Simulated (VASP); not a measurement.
LuAl3N4, 8 atoms in the cell. The structure is tetragonal, space group P-4m2 (No. 115). Conventional cell: a = 4.176 Å, b = 4.176 Å, c = 8.616 Å, α = 90.00°, β = 90.00°, γ = 90.00°. Within 3.1 Å of Lu (site symmetry -4m2) lie 4 N at 2.27 Å and 6 Al at 2.95 to 3.00 Å. Al (site symmetry 2mm) has 2 N at 1.86 Å within 2.5 Å. Al (site symmetry -4m2) has 8 N at 2.83 Å and 4 Lu at 2.95 Å within 3.7 Å. N (site symmetry m) has 1 N at 1.37 Å and 1 Al at 1.86 Å within 1.9 Å. The cell was generated, and may not be a known phase.

| Item | Value |
| --- | --- |
| Program | VASP 6.6.1 |
| Task | single point |
| Functional | PBE |
| Potentials or basis | VASP PAW PBE potentials, release 64 (Lu, Al, N) |
| Cutoff | 600 eV |
| k mesh | 3 × 3 × 2 |
| Occupations | gaussian, width 0.15 eV |
| Spin | no spin polarisation |
| Dipole correction | no |
| Further INCAR settings | ALGO = Normal; EDIFF = 1e-06; NBANDS = 37 |

Potentials or basis: VASP PAW PBE potentials, release 64 (Lu, Al, N).

Run with:

```sh
$ cat potpaw_PBE.64/Lu/POTCAR potpaw_PBE.64/Al/POTCAR potpaw_PBE.64/N/POTCAR > POTCAR
$ mpirun -np 1 vasp_std > vasp.out
```

Hardware: 1 thread of Intel Xeon 8481C, with other jobs on the host.

Task: Estimate the wall time of this run.

Result: It took 51 s on 1 thread of Intel Xeon 8481C (shared host), peak memory 0.31 GiB. Counts: scf iterations 17, k points 6.
